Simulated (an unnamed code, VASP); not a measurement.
**Two plane-wave programs on Si**

```
Si
1.0
     3.27845    0.00000    0.00000
     0.00000    3.27845    0.00000
     0.00000    0.00000    4.24337
Si
2
Direct
  0.00000 0.50000 0.07687
  0.50000 0.00000 0.92313
```

Alike in both runs: task relaxation of cell and atoms; functional PBE; k mesh 6 × 6 × 4; occupations gaussian, width 0.1 eV; no spin polarisation.

|  | VASP | unnamed code |
| --- | --- | --- |
| version | VASP 6.6.1 | unnamed code |
| potentials or method | VASP PAW PBE potentials, release 64 (Si), cutoff 600 eV | scalar-relativistic, plane waves, PAW |
| valence electrons in the cell | 8 | 8 |

The unnamed code gave:

* gap on the k mesh at the Fermi level, each at its own relaxed structure (eV): none
* relaxed volume (Å³/atom): 16.28
* relaxed cell length with the largest relative difference (Å): 2.647

Question: What did VASP give for the same quantities?

Answer: gap on the k mesh at the Fermi level, each at its own relaxed structure (eV): none; relaxed volume (Å³/atom): 16.84; relaxed cell length with the largest relative difference (Å): 2.383.

A gap of «none» marks a metal or a gap that the smearing closes. One of these differences is far larger than is usual between the two programs; its cause wasn't traced.

The k mesh is coarse, so the values compare programs but aren't converged. Noted on VASP's run: the volume moved by over 15 %.

Time and hardware:

- unnamed code: 9.9 s of wall time on 1 thread of an Arm Neoverse V2, started by `dft run input.yaml --threads 1 --pin off --max-ram 2560MiB --backend cpu --events-out ev --progress --plain --runs-dir out`.

Each run was timed once on a host shared with other jobs, which can slow it. The unnamed code's time covers its whole relaxation, of 14 steps. The unnamed code was a development build. These times show the scale of the cost.
